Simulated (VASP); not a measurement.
# Ta2Si (P6/mmm) in VASP: notebook

The runs below take Ta2Si through single point, relaxation of cell and atoms, with PBE.

Everything below comes from runs of VASP 6.6.1. Logs are shortened: lines on timing, memory, paths and dates and some standing lists are left out, and cuts for length are marked.

### Step 1. The cell of the first run

It takes space group P6/mmm (No. 191, hexagonal). Conventional cell: a = 4.648 Å, b = 4.648 Å, c = 2.731 Å, α = 90.00°, β = 90.00°, γ = 120.00°. Within 3.5 Å of Ta (site symmetry -6m2) lie 5 Ta at 2.68 to 2.73 Å and 6 Si at 3.01 Å. Si (site symmetry 6/mmm) has 2 Si at 2.73 Å and 12 Ta at 3.01 Å within 3.6 Å.

### Step 2. Single point, PBE

File INCAR:

```
SYSTEM = Ta2Si
PREC = Accurate
ENCUT = 520
EDIFF = 1E-7
ISMEAR = 0
SIGMA = 0.1
LREAL = .FALSE.
LASPH = .TRUE.
NELM = 100
ALGO = Normal
ISIF = 2
LWAVE = .FALSE.
LCHARG = .FALSE.
GGA = PE
NBANDS = 20
```

File KPOINTS:

```
Automatic mesh
0
G
  12 12 16
  0 0 0
```

File POSCAR:

```
Ta2Si
1.0
    4.6483035388      0.0000000000      0.0000000000
   -2.3241517694      4.0255489491      0.0000000000
    0.0000000000      0.0000000000      2.7311347529
Ta Si
2 1
Direct
    0.3333333333      0.6666666667      0.5000000000
    0.6666666667      0.3333333333      0.5000000000
    0.0000000000      0.0000000000      0.0000000000
```

Potentials or basis: VASP PAW PBE potentials, release 64 (Ta_pv, Si).

The run is started by

```sh
$ cat potpaw_PBE.64/Ta_pv/POTCAR potpaw_PBE.64/Si/POTCAR > POTCAR
$ mpirun -np 1 vasp_std > vasp.out
```

OUTCAR:

```text
SYSTEM = Ta2Si
   PREC = Accurate
   ENCUT = 520
   EDIFF = 1E-7
   ISMEAR = 0
   LREAL = .FALSE.
   LASPH = .TRUE.
   NELM = 100
   ISIF = 2
   GGA = PE

 ion  position               nearest neighbor table
   1  0.333  0.667  0.500-   2 2.68   2 2.68   2 2.68   3 3.01   3 3.01   3 3.01   3 3.01   3 3.01
                             3 3.01
   2  0.667  0.333  0.500-   1 2.68   1 2.68   1 2.68   3 3.01   3 3.01   3 3.01   3 3.01   3 3.01
                             3 3.01
   3  0.000  0.000  0.000-   1 3.01   2 3.01   1 3.01   2 3.01   1 3.01   1 3.01   2 3.01   2 3.01
                             2 3.01   2 3.01   1 3.01   1 3.01

  LATTYP: Found a hexagonal cell.
 ALAT       =     4.6483035388
 C/A-ratio  =     0.5875551650

  Lattice vectors:

 A1 = (   4.6483035388,   0.0000000000,   0.0000000000)
 A2 = (  -2.3241517694,   4.0255489491,   0.0000000000)
 A3 = (   0.0000000000,   0.0000000000,   2.7311347529)

Analysis of symmetry for initial positions (statically):
=====================================================================
 Subroutine PRICEL returns:
 Original cell was already a primitive cell.

 Routine SETGRP: Setting up the symmetry group for a
 hexagonal supercell.

 Subroutine GETGRP returns: Found 24 space group operations
 (whereof 24 operations were pure point group operations)
 out of a pool of 24 trial point group operations.

The static configuration has the point symmetry D_6h.

Analysis of symmetry for dynamics (positions and initial velocities):
=====================================================================
 Subroutine PRICEL returns:
 Original cell was already a primitive cell.

 Routine SETGRP: Setting up the symmetry group for a
 hexagonal supercell.

 Subroutine GETGRP returns: Found 24 space group operations
 (whereof 24 operations were pure point group operations)
 out of a pool of 24 trial point group operations.

The dynamic configuration has the point symmetry D_6h.

 Subroutine INISYM returns: Found 24 space group operations
 (whereof 24 operations are pure point group operations),
 and found     1 'primitive' translations

----------------------------------------------------------------------------------------

                                     Primitive cell

  volume of cell :      51.1049

  direct lattice vectors                    reciprocal lattice vectors
     4.648303539  0.000000000  0.000000000     0.215132250  0.124206663  0.000000000
    -2.324151769  4.025548949  0.000000000     0.000000000  0.248413325  0.000000000
     0.000000000  0.000000000  2.731134753     0.000000000  0.000000000  0.366148173

  length of vectors
     4.648303539  4.648303539  2.731134753     0.248413325  0.248413325  0.366148173

  position of ions in fractional coordinates (direct lattice)
     0.333333333  0.666666667  0.500000000
     0.666666667  0.333333333  0.500000000
     0.000000000  0.000000000  0.000000000

  ion indices of the primitive-cell ions
   primitive index   ion index
                 1           1
                 2           2
                 3           3

----------------------------------------------------------------------------------------

 KPOINTS: Automatic mesh

Automatic generation of k-mesh.
 Grid dimensions read from file:
 generate k-points for:   12   12   16

 Generating k-lattice:

  Cartesian coordinates                     Fractional coordinates (reciprocal lattice)
     0.017927688  0.010350555  0.000000000     0.083333333  0.000000000  0.000000000
     0.000000000  0.020701110  0.000000000     0.000000000  0.083333333  0.000000000
     0.000000000  0.000000000  0.022884261     0.000000000  0.000000000  0.062500000

  Length of vectors
     0.020701110  0.020701110  0.022884261

  Shift w.r.t. Gamma in fractional coordinates (k-lattice)
     0.000000000  0.000000000  0.000000000

 Subroutine IBZKPT returns following result:
 ===========================================

 Found    171 irreducible k-points:

 Following reciprocal coordinates:
            Coordinates               Weight
  0.000000  0.000000  0.000000      1.000000
  0.083333  0.000000  0.000000      6.000000
  0.166667  0.000000  0.000000      6.000000
  0.250000  0.000000  0.000000      6.000000
  0.333333  0.000000  0.000000      6.000000
  0.416667 -0.000000  0.000000      6.000000
[... 16 lines left out ...]
  0.250000  0.000000  0.062500     12.000000
  0.333333  0.000000  0.062500     12.000000
 [... further k-points ...]
   k-points           NKPTS =    171   k-points in BZ     NKDIM =    171   number of bands    NBANDS=     20
   number of dos      NEDOS =    301   number of ions     NIONS =      3
   total plane-waves  NPLWV =  25920
   dimension x,y,z NGX =    36 NGY =   36 NGZ =   20
   dimension x,y,z NGXF=    72 NGYF=   72 NGZF=   40
   ions per type =               2   1
   NGX,Y,Z   is equivalent  to a cutoff of  12.88, 12.88, 12.17 a.u.
   NGXF,Y,Z  is equivalent  to a cutoff of  25.75, 25.75, 24.35 a.u.
 SYSTEM =  Ta2Si
   PREC   = accura    normal or accurate (medium, high low for compatibility)
   ISTART =      0    job   : 0-new  1-cont  2-samecut
   ICHARG =      2    charge: 1-file 2-atom 10-const
   ISPIN  =      1    spin polarized calculation?
   LNONCOLLINEAR =      F non collinear calculations
   LSORBIT =      F    spin-orbit coupling
   LASPH  =      T    aspherical Exc in radial PAW
   ENCUT  =  520.0 eV  38.22 Ry    6.18 a.u.   8.64  8.64  5.08*2*pi/ulx,y,z
   NELM   =    100;   NELMIN=  2; NELMDL= -5     # of ELM steps
   EDIFF  = 0.1E-06   stopping-criterion for ELM
   LREAL  =      F    real-space projection
   EDIFFG = 0.1E-05   stopping-criterion for IOM
   NSW    =      0    number of steps for IOM
   IBRION =     -1    ionic relax: 0-MD 1-quasi-New 2-CG
   NFREE  =      0    steps in history (QN), initial steepest desc. (CG)
   ISIF   =      2    stress and relaxation
   ISYM   =      2    0-nonsym 1-usesym 2-fastsym
   POTIM  = 0.5000    time-step for ionic-motion
   TEBEG  =    0.0;   TEEND  =   0.0 temperature during run
   PSTRESS=    0.0 pullay stress
   NELECT =      26.0000    total number of electrons
   NUPDOWN=      -1.0000    fix difference up-down
   EMIN   =  10.00;   EMAX   =-10.00  energy-range for DOS
   EFERMI =   0.00;   METHOD = LEGACY
   ISMEAR =     0;   SIGMA  =   0.10  broadening in eV -4-tet -1-fermi 0-gaus
   EFERMI_NEDOS =   21; number of points for ismear=-14 and -15
   IALGO  =     38    algorithm
   IMIX   =      4    mixing-type and parameters
     AMIX     =   0.40;   BMIX     =  1.00
     AMIX_MAG =   1.60;   BMIX_MAG =  1.00
  volume/ion in A,a.u.               =      17.03       114.96
  Fermi-wavevector in a.u.,A,eV,Ry     =   1.306908  2.469698 23.238869  1.708009
  Thomas-Fermi vector in A             =   2.437678
   LORBIT       =      0    0 simple, 1 ext, 2 COOP (PROOUT), +10 PAW based schemes
   GGA     = PE    functional components
   LHFCALC =     F    Hartree Fock is set to
   AEXX    =    0.0000 exact exchange contribution
   IVDW    =     0    specifies the selected vdW correction
   LEPSILON=     F    determine dielectric tensor
   LRPA    =     F    only Hartree local field effects (RPA)
 non-spin polarized calculation
 Gauss-broadening in eV      SIGMA  =   0.10
  energy-cutoff  :      520.00
  volume of cell :       51.10
 maximum number of plane-waves:      1402
 NGX is ok and might be reduce to    36
   NGX = 17   NGY = 17   NGZ = 11

 number of electron      26.0000008 magnetization

 Free energy of the ion-electron system (eV)
  ---------------------------------------------------
  ext. energy  EPLUGINS =         0.00000000
  ---------------------------------------------------
  free energy    TOTEN  =       -27.94245031 eV

  energy without entropy =      -27.93424358  energy(sigma->0) =      -27.93834695

 E-fermi :   7.4882     XC(G=0): -12.1099

 val. band max:        7.4787564906   @ k =   0.5000   0.0000   0.1875
 cond. band min:       7.4887705982   @ k =   0.3333   0.0000   0.5000
 fundamental gap:      0.0100141077
 Fermi energy:         7.4881609511

 k-point     1 :       0.0000    0.0000    0.0000
  band No.  band energies     occupation
      1     -27.4235      2.00000
      2     -27.4235      2.00000
      3     -26.4945      2.00000
      4     -26.4945      2.00000
      5     -26.4682      2.00000
      6     -26.2682      2.00000
[... 12 lines left out ...]
     19      12.1923      0.00000
     20      12.1923      0.00000

 k-point     2 :       0.0833    0.0000    0.0000
  band No.  band energies     occupation
      1     -27.4296      2.00000
      2     -27.4127      2.00000
      3     -26.5068      2.00000
      4     -26.4877      2.00000
      5     -26.4652      2.00000
      6     -26.2713      2.00000
[... 12 lines left out ...]
     19      12.0398      0.00000
     20      12.2447      0.00000

 k-point     3 :       0.1667    0.0000    0.0000
  band No.  band energies     occupation
      1     -27.4457      2.00000
      2     -27.3815      2.00000
      3     -26.5419      2.00000
      4     -26.4694      2.00000
      5     -26.4565      2.00000
      6     -26.2802      2.00000
[... 12 lines left out ...]
     19      11.7818      0.00000
     20      12.3808      0.00000

 k-point     4 :       0.2500    0.0000    0.0000
  band No.  band energies     occupation
      1     -27.4668      2.00000
      2     -27.3345      2.00000
      3     -26.5941      2.00000
      4     -26.4454      2.00000
      5     -26.4430      2.00000
      6     -26.2939      2.00000
[... 12 lines left out ...]
     19      11.6278      0.00000
     20      12.5540      0.00000

 k-point     5 :       0.3333    0.0000    0.0000
  band No.  band energies     occupation
      1     -27.4870      2.00000
      2     -27.2802      2.00000
      3     -26.6536      2.00000
      4     -26.4263      2.00000
      5     -26.4223      2.00000
      6     -26.3108      2.00000
[... 12 lines left out ...]
     19      11.6331      0.00000
     20      12.7163      0.00000
[... 353 lines left out ...]
      6     -26.3182      2.00000
[... 12 lines left out ...]
     19      11.9118      0.00000
     20      11.9284      0.00000

 k-point    22 :       0.1667    0.0000    0.0625
  band No.  band energies     occupation
      1     -27.4396      2.00000
      2     -27.3755      2.00000
      3     -26.5377      2.00000
      4     -26.5069      2.00000
      5     -26.4648      2.00000
      6     -26.3272      2.00000
[... 12 lines left out ...]
     19      11.6658      0.00000
     20      12.0716      0.00000

 k-point    23 :       0.2500    0.0000    0.0625
  band No.  band energies     occupation
      1     -27.4607      2.00000
      2     -27.3286      2.00000
      3     -26.5896      2.00000
      4     -26.4933      2.00000
      5     -26.4408      2.00000
      6     -26.3413      2.00000
[... 12 lines left out ...]
     19      11.5753      0.00000
     20      12.2830      0.00000

 k-point    24 :       0.3333    0.0000    0.0625
  band No.  band energies     occupation
      1     -27.4808      2.00000
      2     -27.2743      2.00000
      3     -26.6489      2.00000
      4     -26.4763      2.00000
      5     -26.4178      2.00000
      6     -26.3586      2.00000
[... 12 lines left out ...]
     19      11.7244      0.00000
     20      12.4804      0.00000

 [... further k-points ...]
[... 5 lines left out ...]
  --------------------------------------------------------------------------------------
  -------------------------------------------------------------------------------------
  Total        0.0614611      0.0614611      0.0465975      0.0000000      0.0000000      0.0000000
  in kB        1.9268510      1.9268510      1.4608669      0.0000000      0.0000000      0.0000000
  external PRESSURE =       1.7715230 kB  Pullay stress =       0.0000000 kB

 VOLUME and BASIS-vectors are now :
 -----------------------------------------------------------------------------
  energy-cutoff  :      520.00
  volume of cell :       51.10
      direct lattice vectors                 reciprocal lattice vectors
     4.648303539  0.000000000  0.000000000     0.215132250  0.124206663  0.000000000
    -2.324151769  4.025548949  0.000000000     0.000000000  0.248413325  0.000000000
     0.000000000  0.000000000  2.731134753     0.000000000  0.000000000  0.366148173

 POSITION                                       TOTAL-FORCE (eV/Angst)
 -----------------------------------------------------------------------------------
     -0.00000      2.68370      1.36557        -0.000000      0.000000      0.000000
      2.32415      1.34185      1.36557         0.000000     -0.000000      0.000000
      0.00000      0.00000      0.00000        -0.000000      0.000000      0.000000
 -----------------------------------------------------------------------------------
    total drift:                                0.000000      0.000000     -0.000000

  FREE ENERGIE OF THE ION-ELECTRON SYSTEM (eV)
  ---------------------------------------------------
  free  energy   TOTEN  =       -27.9424503150 eV

  energy  without entropy=      -27.9342435762  energy(sigma->0) =      -27.93834695
```

Wall time 51 s (1 thread of Intel Xeon 6975P-C (Granite Rapids), shared host); peak memory 0.28 GiB.

Results:

```
Free energy            : -27.9425 eV
Pressure               : 0.2 GPa
Band gap on the k mesh : zero (band 13 reaches 8.08 eV, above the bottom of band 14 at 5.87 eV)
```

Caveat: spin-orbit coupling is left out, which moves the levels of the heavy elements.

### Step 3. Relaxation of cell and atoms, PBE

This run uses another cell than the first one, of 17.16 Å³/atom, 1.007 times its volume.

File INCAR:

```
SYSTEM = Ta2Si
ALGO = Normal
EDIFF = 1E-7
EDIFFG = -0.01
ENCUT = 600
GGA = PE
IBRION = 2
ISIF = 3
ISMEAR = 0
LASPH = .True.
LCHARG = .False.
LREAL = .False.
LWAVE = .False.
NELM = 100
NSW = 100
PREC = Accurate
SIGMA = 0.1
```

File KPOINTS:

```
k-points
0
Gamma
  12 12 16
  0 0 0
```

File POSCAR:

```
Ta2Si
1.0
    4.6651869367      0.0000000000      0.0000000000
   -2.3325934684      4.0401704006      0.0000000000
    0.0000000000      0.0000000000      2.7314091725
Ta Si
2 1
Direct
    0.3333333333      0.6666666667      0.5000000000
    0.6666666667      0.3333333333      0.5000000000
    0.0000000000      0.0000000000      0.0000000000
```

Potentials or basis: VASP PAW PBE potentials, release 64 (Ta_pv, Si).

The run is started by

```sh
$ cat potpaw_PBE.64/Ta_pv/POTCAR potpaw_PBE.64/Si/POTCAR > POTCAR
$ mpirun -np 1 vasp_std > vasp.out
```

OUTCAR:

```text
SYSTEM = Ta2Si
   EDIFF = 1E-7
   EDIFFG = -0.01
   ENCUT = 600
   GGA = PE
   IBRION = 2
   ISIF = 3
   ISMEAR = 0
   LASPH = .True.
   LREAL = .False.
   NELM = 100
   NSW = 100
   PREC = Accurate

 ion  position               nearest neighbor table
   1  0.333  0.667  0.500-   2 2.69   2 2.69   2 2.69   3 3.02   3 3.02   3 3.02   3 3.02   3 3.02
                             3 3.02
   2  0.667  0.333  0.500-   1 2.69   1 2.69   1 2.69   3 3.02   3 3.02   3 3.02   3 3.02   3 3.02
                             3 3.02
   3  0.000  0.000  0.000-   1 3.02   2 3.02   1 3.02   2 3.02   2 3.02   2 3.02   1 3.02   1 3.02
                             2 3.02   2 3.02   1 3.02   1 3.02

  LATTYP: Found a hexagonal cell.
 ALAT       =     4.6651869367
 C/A-ratio  =     0.5854876149

  Lattice vectors:
[... 369 lines left out ...]

 Free energy of the ion-electron system (eV)
  ---------------------------------------------------
  ext. energy  EPLUGINS =         0.00000000
  ---------------------------------------------------
  free energy    TOTEN  =       -27.94324101 eV

  energy without entropy =      -27.93511408  energy(sigma->0) =      -27.93917755

 E-fermi :   7.4737     XC(G=0): -12.1033

 val. band max:        7.4668379551   @ k =   0.5000   0.0000   0.1875
 cond. band min:       7.4759121949   @ k =   0.3333  -0.0000   0.5000
 fundamental gap:      0.0090742398
 Fermi energy:         7.4737475453

 k-point     1 :       0.0000    0.0000    0.0000
  band No.  band energies     occupation
      1     -27.4360      2.00000
      2     -27.4360      2.00000
      3     -26.5112      2.00000
      4     -26.5112      2.00000
      5     -26.4845      2.00000
      6     -26.2856      2.00000
[... 457 lines left out ...]
      4     -26.4927      2.00000
      5     -26.4349      2.00000
      6     -26.3756      2.00000
[... 9 lines left out ...]
     16      10.0885      0.00000
     17      10.0951      0.00000

 [... further k-points ...]
[... 5 lines left out ...]
  --------------------------------------------------------------------------------------
  -------------------------------------------------------------------------------------
  Total       -0.0068892     -0.0068892     -0.0001787      0.0000000      0.0000000      0.0000000
  in kB       -0.2156902     -0.2156902     -0.0055961      0.0000000      0.0000000      0.0000000
  external PRESSURE =      -0.1456588 kB  Pullay stress =       0.0000000 kB
[... 18 lines left out ...]
  FREE ENERGIE OF THE ION-ELECTRON SYSTEM (eV)
  ---------------------------------------------------
  free  energy   TOTEN  =       -27.9432410143 eV

  energy  without entropy=      -27.9351140818  energy(sigma->0) =      -27.93917755

 reached required accuracy - stopping structural energy minimisation
```

It took 4.5 min on 1 thread of Intel Xeon 6975P-C (Granite Rapids), shared host; peak memory 0.32 GiB.

Results:

```
Free energy                            : -27.9432 eV
Relaxed volume                         : 17.06 Å³/atom
Relaxed cell                           : a = 4.651 Å, b = 4.651 Å, c = 2.732 Å, α = 90.00°, β = 90.00°, γ = 120.00°
Space group after relaxing (to 0.05 Å) : P6/mmm (No. 191)
Energy gained by relaxing              : 0.5 meV/atom
Ionic steps                            : 6
Pressure after relaxing                : 0.0 GPa
Band gap on the k mesh                 : zero (band 13 reaches 8.06 eV, above the bottom of band 14 at 5.86 eV)
```

The path:
```
step  energy change (eV)  largest force (eV/Å)  pressure (GPa)  volume (Å³)
   1              0.0000                0.0000           -0.93        51.48
   2              0.0007                0.0000            1.32        50.74
   3             -0.0013                0.0000            0.07        51.15
   4             -0.0013                0.0000            0.05        51.16
   5             -0.0013                0.0000           -0.07        51.19
   6             -0.0014                0.0000           -0.01        51.17
```

Final structure:
```
CELL_PARAMETERS angstrom
4.65074 0.00000 0.00000
-2.32537 4.02766 0.00000
0.00000 0.00000 2.73197
ATOMIC_POSITIONS crystal
Ta 0.33333 0.66667 0.50000
Ta 0.66667 0.33333 0.50000
Si 0.00000 0.00000 0.00000
```

Levels at points of the mesh, in eV from the Fermi level:
| k point | band 9 | band 10 | band 11 | band 12 | band 13 | band 14 | band 15 | band 16 | band 17 |
| --- | --- | --- | --- | --- | --- | --- | --- | --- | --- |
| (0.00, 0.00, 0.00) | -4.59 | -4.14 | -2.45 | -0.76 | -0.76 | -0.43 | 2.46 | 2.46 | 4.01 |
| (0.50, 0.00, 0.00) | -4.46 | -3.97 | -2.54 | -2.00 | -1.27 | 1.68 | 2.03 | 2.19 | 2.79 |
| (0.00, 0.00, 0.50) | -3.71 | -3.71 | -2.30 | -2.30 | -0.78 | -0.78 | 0.97 | 0.97 | 1.78 |
| (0.50, 0.00, 0.50) | -5.03 | -3.34 | -2.44 | -1.22 | -1.18 | 0.10 | 0.85 | 2.63 | 3.72 |

Caveat: spin-orbit coupling is left out, which moves the levels of the heavy elements.

(Part 1 of 2 ends here.)
